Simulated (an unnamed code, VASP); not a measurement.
Al in VASP and in the unnamed code

```
Al
1.0
     0.00000    1.99161    1.99161
     1.99161    0.00000    1.99161
     1.99161    1.99161    0.00000
Al
1
Direct
  0.00000 0.00000 0.00000
```

Alike in both runs: task single point; functional LDA; k mesh 14 × 14 × 14; occupations fermi-dirac, width 0.1 eV; no spin polarisation.

|  | VASP | unnamed code |
| --- | --- | --- |
| version | VASP 6.6.1 | unnamed code |
| potentials or method | VASP PAW LDA potentials, release 64 (Al), cutoff 520 eV | plane waves (420 eV) with PAW, scalar-relativistic |
| valence electrons in the cell | 3 | 3 |

The unnamed code gave:

```
pressure (GPa) : -0.1
```

Task: Which values does VASP return?

Result: Pressure (GPa): 0.0.

LDA's correlation is that of Perdew and Zunger in VASP and of Perdew and Wang (1992) in the unnamed code.

Run times:

|  | VASP | unnamed code |
| --- | --- | --- |
| wall time | not given | 0.68 s |
| run on | 1 core | 2 threads |
| processor | Intel Xeon 6975P-C | Arm Neoverse V1 |
| launch command | `mpirun -np 1 vasp_std > vasp.out` | `dft run input.yaml --threads 2 --pin off --max-ram 5120MiB --backend cpu --events-out ev --progress --plain --runs-dir out` |

Each time is that of a single run on a shared host, so it is rough. A run may also have computed things that aren't shown. The unnamed code was a development build. These times show the scale of the cost.
